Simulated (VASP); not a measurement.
Here is a VASP 6.6.1 calculation.

File INCAR:

```
ALGO = Normal
EDIFF = 1E-6
ENCUT = 400
GGA = PE
GGA_COMPAT = False
ISIF = 2
ISMEAR = 0
IVDW = 12
LASPH = True
LCHARG = False
LREAL = False
LWAVE = False
NBANDS = 14
NELM = 120
NELMDL = -8
PREC = Accurate
SIGMA = 0.01
```

KPOINTS

```
k-points
0
Gamma
  1 1 1
```

The input POSCAR:

```
Cl
1.0
   10.0000000000      0.0000000000      0.0000000000
    0.0000000000     10.5000000000      0.0000000000
    0.0000000000      0.0000000000     11.0000000000
Cl
2
Direct
    0.5000000000      0.5000000000      0.4089185217
    0.5000000000      0.5000000000      0.5910814783
```

Potentials or basis: VASP PAW PBE potentials, release 64 (Cl).

The run is started by

```sh
$ cat potpaw_PBE.64/Cl/POTCAR > POTCAR
$ mpirun -np 1 vasp_gam > vasp.out
```

Problem. Estimate the largest force.

Solution. 0.189 eV/Å.

Problem. Estimate the dispersion energy per atom.

Solution. -0.014 eV.

Problem. What does it give for the gap between the frontier levels?

Solution. 3.00 eV.

Forces on the atoms (eV/Å):
```
Cl   0.000  0.000  0.189
Cl   0.000  0.000 -0.189
```

The PBE+D3(BJ) single point behind this (2 atoms in its input) needed 33 s on one MPI rank of AMD EPYC 7R13 (Zen 3). The host was shared with other jobs, which can slow a run.
